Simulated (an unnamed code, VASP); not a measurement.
# In in VASP and in the unnamed code

Contents of INCAR:

```
ALGO = Normal
EDIFF = 1E-6
ENCUT = 520
GGA = PE
ISIF = 2
ISMEAR = -1
LASPH = T
LCHARG = F
LREAL = F
LWAVE = F
NBANDS = 20
NELM = 100
PREC = Accurate
SIGMA = 0.1
```

The input KPOINTS:

```
k-points
0
Gamma
  13 13 13
```

Contents of POSCAR:

```
In
1.0
    0.0000000000      3.2235358155      3.2235358155
    3.2235358155      0.0000000000      3.2235358155
    3.2235358155      3.2235358155      0.0000000000
In
2
Direct
    0.1250000000      0.1250000000      0.1250000000
    0.8750000000      0.8750000000      0.8750000000
```

Input for the unnamed code:

```yaml
crystal:
  lattice:
    - [0.0, 3.2235358155, 3.2235358155]
    - [3.2235358155, 0.0, 3.2235358155]
    - [3.2235358155, 3.2235358155, 0.0]
  atoms:
    - { symbol: In, position: [0.125, 0.125, 0.125] }
    - { symbol: In, position: [0.875, 0.875, 0.875] }
hamiltonian:
  xc: pbe
  pseudopotentials:
    kind: paw
    paw:
      In: "pseudopotentials/In.paw"
basis:
  ecutwfc: 420
  fft_grid_basis: typed
kpoints:
  mp_grid: { grid: [13, 13, 13], shift: [0, 0, 0] }
magnetization:
  spin_polarized: false
scf:
  occupations: { method: fermi_dirac, width: 0.1 }
output:
  stress: true
```

Alike in both runs: task single point; functional PBE; k mesh 13 × 13 × 13; occupations fermi-dirac, width 0.1 eV; no spin polarisation.

```csv
,VASP,unnamed code
version,VASP 6.6.1,unnamed code
potentials or method,"VASP PAW PBE potentials, release 64 (In_d)","plane waves (420 eV) with PAW, scalar-relativistic"
plane-wave cutoff (eV),520,420
valence electrons in the cell,26,26
```

```csv
,VASP,unnamed code,unnamed code less VASP
pressure (GPa),4.0,4.1,+0.02
```

With one functional, cell and mesh, what is left measures potentials, basis and numerics.
